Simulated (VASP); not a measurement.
# NbTe2 in VASP: single point with PBE+D3(BJ)

Aim: the single point of NbTe2 with PBE+D3(BJ).

All numbers are computed with VASP 6.6.1; they aren't measurements. Logs are shortened: lines on timing, memory, paths and dates and some standing lists are left out, and cuts for length are marked.

## 1. The cell of the first run

The cell holds a slab with vacuum, 3 atoms: a = 3.692 Å, b = 3.692 Å, c = 24.402 Å, α = 90.00°, β = 90.00°, γ = 120.00°.

## 2. Single point, PBE+D3(BJ)

Contents of INCAR:

```
SYSTEM = NbTe2
ALGO = Normal
DIPOL = 0.5 0.5 0.526
EDIFF = 1E-6
ENCUT = 400
GGA = PE
GGA_COMPAT = .FALSE.
IDIPOL = 3
ISIF = 2
ISMEAR = 0
IVDW = 12
LASPH = .TRUE.
LCHARG = .TRUE.
LDIPOL = .TRUE.
LELF = .TRUE.
LREAL = .FALSE.
LVACPOTAV = .TRUE.
LVHAR = .TRUE.
LWAVE = .FALSE.
NBANDS = 20
NELM = 120
NELMDL = -8
PREC = Accurate
SIGMA = 0.1
```

Contents of KPOINTS:

```
k-points
0
G
  9 9 1
  0 0 0
```

Contents of POSCAR:

```
NbTe2
1.0
    3.6923461600      0.0000000000      0.0000000000
   -1.8461730800      3.1976655741      0.0000000000
    0.0000000000      0.0000000000     24.4017233858
Nb Te
1 2
Direct
    0.6666666667      1.3333333333      0.5263835024
    0.3333333333      0.6666666667      0.6024870930
    0.3333333333      0.6666666667      0.4502799118
```

Potentials or basis: VASP PAW PBE potentials, release 64 (Nb_sv, Te).

The run is started by

```
$ cat potpaw_PBE.64/Nb_sv/POTCAR potpaw_PBE.64/Te/POTCAR > POTCAR
$ mpirun -np 1 vasp_std > vasp.out
```

OUTCAR:

```text
SYSTEM = NbTe2
   EDIFF = 1E-6
   ENCUT = 400
   GGA = PE
   ISIF = 2
   ISMEAR = 0
   IVDW = 12
   LASPH = .TRUE.
   LREAL = .FALSE.
   NELM = 120
   NELMDL = -8
   PREC = Accurate
 IVDW          = 12

 ion  position               nearest neighbor table
   1  0.667  0.333  0.526-   2 2.83   3 2.83   2 2.83   3 2.83   2 2.83   3 2.83
   2  0.333  0.667  0.602-   1 2.83   1 2.83   1 2.83
   3  0.333  0.667  0.450-   1 2.83   1 2.83   1 2.83

  LATTYP: Found a hexagonal cell.
 ALAT       =     3.6923461600
 C/A-ratio  =     6.6087312317

  Lattice vectors:

 A1 = (   3.6923461600,   0.0000000000,   0.0000000000)
 A2 = (  -1.8461730800,   3.1976655741,   0.0000000000)
 A3 = (   0.0000000000,   0.0000000000,  24.4017233858)

Analysis of symmetry for initial positions (statically):
=====================================================================
 Subroutine PRICEL returns:
 Original cell was already a primitive cell.

 Routine SETGRP: Setting up the symmetry group for a
 hexagonal supercell.

 Subroutine GETGRP returns: Found 12 space group operations
 (whereof  6 operations were pure point group operations)
 out of a pool of 24 trial point group operations.

The static configuration has the point symmetry C_3v.
 The point group associated with its full space group is D_3h.

Analysis of symmetry for dynamics (positions and initial velocities):
=====================================================================
 Subroutine PRICEL returns:
 Original cell was already a primitive cell.

 Routine SETGRP: Setting up the symmetry group for a
 hexagonal supercell.

 Subroutine GETGRP returns: Found 12 space group operations
 (whereof  6 operations were pure point group operations)
 out of a pool of 24 trial point group operations.

The dynamic configuration has the point symmetry C_3v.
 The point group associated with its full space group is D_3h.

 Subroutine INISYM returns: Found 12 space group operations
 (whereof  6 operations are pure point group operations),
 and found     1 'primitive' translations

----------------------------------------------------------------------------------------

                                     Primitive cell

  volume of cell :     288.1084

  direct lattice vectors                    reciprocal lattice vectors
     3.692346160  0.000000000  0.000000000     0.270830512  0.156364069  0.000000000
    -1.846173080  3.197665574  0.000000000     0.000000000  0.312728138  0.000000000
     0.000000000  0.000000000 24.401723386     0.000000000  0.000000000  0.040980712

  length of vectors
     3.692346160  3.692346160 24.401723386     0.312728138  0.312728138  0.040980712

  position of ions in fractional coordinates (direct lattice)
     0.666666667  0.333333333  0.526383502
     0.333333333  0.666666667  0.602487093
     0.333333333  0.666666667  0.450279912

  ion indices of the primitive-cell ions
   primitive index   ion index
                 1           1
                 2           2
                 3           3

----------------------------------------------------------------------------------------

 KPOINTS: k-points

Automatic generation of k-mesh.
 Grid dimensions read from file:
 generate k-points for:    9    9    1

 Generating k-lattice:

  Cartesian coordinates                     Fractional coordinates (reciprocal lattice)
     0.030092279  0.017373785  0.000000000     0.111111111 -0.000000000  0.000000000
     0.000000000  0.034747571  0.000000000     0.000000000  0.111111111  0.000000000
     0.000000000  0.000000000  0.040980712     0.000000000  0.000000000  1.000000000

  Length of vectors
     0.034747571  0.034747571  0.040980712

  Shift w.r.t. Gamma in fractional coordinates (k-lattice)
     0.000000000  0.000000000  0.000000000

 Subroutine IBZKPT returns following result:
 ===========================================

 Found     12 irreducible k-points:

 Following reciprocal coordinates:
            Coordinates               Weight
  0.000000  0.000000  0.000000      1.000000
  0.111111  0.000000  0.000000      6.000000
  0.222222  0.000000  0.000000      6.000000
  0.333333  0.000000  0.000000      6.000000
  0.444444  0.000000  0.000000      6.000000
  0.111111  0.111111  0.000000      6.000000
  0.222222  0.111111  0.000000     12.000000
  0.333333  0.111111  0.000000     12.000000
  0.444444  0.111111  0.000000      6.000000
  0.222222  0.222222  0.000000      6.000000
  0.333333  0.222222  0.000000     12.000000
  0.333333  0.333333  0.000000      2.000000
   k-points           NKPTS =     12   k-points in BZ     NKDIM =     12   number of bands    NBANDS=     20
   number of dos      NEDOS =    301   number of ions     NIONS =      3
   total plane-waves  NPLWV =  92160
   dimension x,y,z NGX =    24 NGY =   24 NGZ =  160
   dimension x,y,z NGXF=    48 NGYF=   48 NGZF=  320
   ions per type =               1   2
   NGX,Y,Z   is equivalent  to a cutoff of  10.81, 10.81, 10.90 a.u.
   NGXF,Y,Z  is equivalent  to a cutoff of  21.61, 21.61, 21.80 a.u.
 SYSTEM =  NbTe2
   PREC   = accura    normal or accurate (medium, high low for compatibility)
   ISTART =      0    job   : 0-new  1-cont  2-samecut
   ICHARG =      2    charge: 1-file 2-atom 10-const
   ISPIN  =      1    spin polarized calculation?
   LNONCOLLINEAR =      F non collinear calculations
   LSORBIT =      F    spin-orbit coupling
   LASPH  =      T    aspherical Exc in radial PAW
   ENCUT  =  400.0 eV  29.40 Ry    5.42 a.u.   6.02  6.02 39.79*2*pi/ulx,y,z
   NELM   =    120;   NELMIN=  2; NELMDL= -8     # of ELM steps
   EDIFF  = 0.1E-05   stopping-criterion for ELM
   LREAL  =      F    real-space projection
   EDIFFG = 0.1E-04   stopping-criterion for IOM
   NSW    =      0    number of steps for IOM
   IBRION =     -1    ionic relax: 0-MD 1-quasi-New 2-CG
   NFREE  =      0    steps in history (QN), initial steepest desc. (CG)
   ISIF   =      2    stress and relaxation
   ISYM   =      2    0-nonsym 1-usesym 2-fastsym
   POTIM  = 0.5000    time-step for ionic-motion
   TEBEG  =    0.0;   TEEND  =   0.0 temperature during run
   PSTRESS=    0.0 pullay stress
   NELECT =      25.0000    total number of electrons
   NUPDOWN=      -1.0000    fix difference up-down
   EMIN   =  10.00;   EMAX   =-10.00  energy-range for DOS
   EFERMI =   0.00;   METHOD = LEGACY
   ISMEAR =     0;   SIGMA  =   0.10  broadening in eV -4-tet -1-fermi 0-gaus
   EFERMI_NEDOS =   21; number of points for ismear=-14 and -15
   IALGO  =     38    algorithm
   IMIX   =      4    mixing-type and parameters
     AMIX     =   0.40;   BMIX     =  1.00
     AMIX_MAG =   1.60;   BMIX_MAG =  1.00
  volume/ion in A,a.u.               =      96.04       648.08
  Fermi-wavevector in a.u.,A,eV,Ry     =   0.724774  1.369625  7.147112  0.525298
  Thomas-Fermi vector in A             =   1.815329
   LORBIT       =      0    0 simple, 1 ext, 2 COOP (PROOUT), +10 PAW based schemes
   GGA     = PE    functional components
   LHFCALC =     F    Hartree Fock is set to
   AEXX    =    0.0000 exact exchange contribution
   IVDW    =    12    specifies the selected vdW correction
   LEPSILON=     F    determine dielectric tensor
   LRPA    =     F    only Hartree local field effects (RPA)
 non-spin polarized calculation
 Gauss-broadening in eV      SIGMA  =   0.10
  energy-cutoff  :      400.00
  volume of cell :      288.11
 maximum number of plane-waves:      5298
   NGX = 13   NGY = 13   NGZ = 79

 dipolmoment           0.000000      0.000000     -0.000001 electrons x Angstroem

 number of electron      25.0000003 magnetization

 dipolmoment           0.000000      0.000000      0.000000 electrons x Angstroem

 Free energy of the ion-electron system (eV)
  ---------------------------------------------------
  ext. energy  EPLUGINS =         0.00000000
  ---------------------------------------------------
  free energy    TOTEN  =       -17.78257653 eV

  energy without entropy =      -17.76176227  energy(sigma->0) =      -17.77216940

 E-fermi :  -1.5389     XC(G=0):  -3.3374

 val. band max:       -1.5597417197   @ k =   0.3333   0.1111   0.0000
 cond. band min:      -1.5073371547   @ k =   0.1111   0.1111   0.0000
 fundamental gap:      0.0524045649
 Fermi energy:        -1.5389063806

 k-point     1 :       0.0000    0.0000    0.0000
  band No.  band energies     occupation
      1     -56.5414      2.00000
      2     -32.5789      2.00000
      3     -32.5715      2.00000
      4     -32.5715      2.00000
      5     -13.4771      2.00000
      6     -12.6249      2.00000
[... 12 lines left out ...]
     19       3.1039      0.00000
     20       3.5651      0.00000

 k-point     2 :       0.1111    0.0000    0.0000
  band No.  band energies     occupation
      1     -56.5404      2.00000
      2     -32.5862      2.00000
      3     -32.5757      2.00000
      4     -32.5749      2.00000
      5     -13.3348      2.00000
      6     -12.5323      2.00000
[... 12 lines left out ...]
     19       3.2955      0.00000
     20       3.8114      0.00000

 k-point     3 :       0.2222    0.0000    0.0000
  band No.  band energies     occupation
      1     -56.5378      2.00000
      2     -32.6231      2.00000
      3     -32.5835      2.00000
      4     -32.5674      2.00000
      5     -12.9390      2.00000
      6     -12.2762      2.00000
[... 12 lines left out ...]
     19       3.8248      0.00000
     20       4.3382      0.00000

 k-point     4 :       0.3333    0.0000    0.0000
  band No.  band energies     occupation
      1     -56.5348      2.00000
      2     -32.6646      2.00000
      3     -32.5932      2.00000
      4     -32.5580      2.00000
      5     -12.4009      2.00000
      6     -11.9346      2.00000
[... 12 lines left out ...]
     19       4.2724      0.00000
     20       4.4826      0.00000

 k-point     5 :       0.4444    0.0000    0.0000
  band No.  band energies     occupation
      1     -56.5329      2.00000
      2     -32.6915      2.00000
      3     -32.5994      2.00000
      4     -32.5518      2.00000
      5     -11.9664      2.00000
      6     -11.6694      2.00000
[... 12 lines left out ...]
     19       4.4474      0.00000
     20       4.6948      0.00000

 k-point     6 :       0.1111    0.1111    0.0000
  band No.  band energies     occupation
      1     -56.5386      2.00000
      2     -32.6107      2.00000
      3     -32.5822      2.00000
      4     -32.5699      2.00000
      5     -13.0652      2.00000
      6     -12.3574      2.00000
[... 12 lines left out ...]
     19       3.6604      0.00000
     20       4.1858      0.00000

 k-point     7 :       0.2222    0.1111    0.0000
  band No.  band energies     occupation
      1     -56.5358      2.00000
      2     -32.6469      2.00000
      3     -32.5943      2.00000
      4     -32.5610      2.00000
      5     -12.5929      2.00000
      6     -12.0540      2.00000
[... 12 lines left out ...]
     19       4.3200      0.00000
     20       4.8711      0.00000

 k-point     8 :       0.3333    0.1111    0.0000
  band No.  band energies     occupation
      1     -56.5334      2.00000
      2     -32.6783      2.00000
      3     -32.6051      2.00000
      4     -32.5532      2.00000
      5     -12.0871      2.00000
      6     -11.7373      2.00000
[... 12 lines left out ...]
     19       4.7505      0.00000
     20       4.9409      0.00000

 k-point     9 :       0.4444    0.1111    0.0000
  band No.  band energies     occupation
      1     -56.5324      2.00000
      2     -32.6906      2.00000
      3     -32.6094      2.00000
      4     -32.5502      2.00000
      5     -11.8503      2.00000
      6     -11.5940      2.00000
[... 12 lines left out ...]
     19       5.2468      0.00000
     20       5.2795      0.00000

 k-point    10 :       0.2222    0.2222    0.0000
  band No.  band energies     occupation
      1     -56.5335      2.00000
      2     -32.6672      2.00000
      3     -32.6133      2.00000
      4     -32.5538      2.00000
      5     -12.1382      2.00000
      6     -11.7644      2.00000
[... 12 lines left out ...]
     19       4.7690      0.00000
     20       4.9986      0.00000

 k-point    11 :       0.3333    0.2222    0.0000
  band No.  band energies     occupation
      1     -56.5321      2.00000
      2     -32.6771      2.00000
      3     -32.6289      2.00000
      4     -32.5491      2.00000
      5     -11.7903      2.00000
      6     -11.5462      2.00000
[... 12 lines left out ...]
     19       4.7025      0.00000
     20       5.4815      0.00000

 k-point    12 :       0.3333    0.3333    0.0000
  band No.  band energies     occupation
      1     -56.5316      2.00000
      2     -32.6659      2.00000
      3     -32.6491      2.00000
      4     -32.5475      2.00000
      5     -11.6678      2.00000
      6     -11.4653      2.00000
[... 12 lines left out ...]
     19       3.7023      0.00000
     20       5.7926      0.00000

------------------------ aborting loop because EDIFF is reached ----------------------------------------

 Edisp (eV)   -1.12854

 E8    (eV) :    -0.5561

  FORCE on cell =-STRESS in cart. coord.  units (eV):
  Direction    XX          YY          ZZ          XY          YZ          ZX
  --------------------------------------------------------------------------------------
  -------------------------------------------------------------------------------------
  Total      -1.49542    -1.49542    -1.11748     0.00000     0.00000    -0.00000
  in kB      -8.31605    -8.31605    -6.21432     0.00000     0.00000    -0.00000
  external pressure =       -7.62 kB  Pullay stress =        0.00 kB

 VOLUME and BASIS-vectors are now :
 -----------------------------------------------------------------------------
  energy-cutoff  :      400.00
  volume of cell :      288.11
      direct lattice vectors                 reciprocal lattice vectors
     3.692346160  0.000000000  0.000000000     0.270830512  0.156364069  0.000000000
    -1.846173080  3.197665574  0.000000000     0.000000000  0.312728138  0.000000000
     0.000000000  0.000000000 24.401723386     0.000000000  0.000000000  0.040980712

 POSITION                                       TOTAL-FORCE (eV/Angst)
 -----------------------------------------------------------------------------------
      1.84617      1.06589     12.84466        -0.000000      0.000000     -0.000000
     -0.00000      2.13178     14.70172         0.000000     -0.000000     -0.277665
     -0.00000      2.13178     10.98761         0.000000     -0.000000      0.277665
 -----------------------------------------------------------------------------------
    total drift:                               -0.000001      0.000000      0.000007

  FREE ENERGIE OF THE ION-ELECTRON SYSTEM (eV)
  ---------------------------------------------------
  free  energy   TOTEN  =       -18.9111158880 eV

  energy  without entropy=      -18.8903016278  energy(sigma->0) =      -18.90070876

 vacuum level on the upper side and lower side of the slab         3.465         3.465
```

Run time: 1.7 min. Hardware: 1 thread of Intel Xeon 8481C, shared host; peak memory 0.3 GiB.

What came out:

```
Free energy                : -18.9111 eV
Largest force              : 0.278 eV/Å
Band gap on the k mesh     : zero (an odd number of electrons rules out a gap without spin polarisation)
Dispersion energy per atom : -0.376 eV
```

Forces in eV/Å, atoms in the order of the input:
```
Nb   0.000  0.000  0.000
Te   0.000  0.000 -0.278
Te   0.000  0.000  0.278
```

Caveat: spin-orbit coupling is left out, which moves the levels of the heavy elements; an odd number of electrons without spin polarisation forces a metal; a magnetic or distorted state may lie lower.

The gap in the log of VASP goes by the Fermi energy; the results here count the filled bands.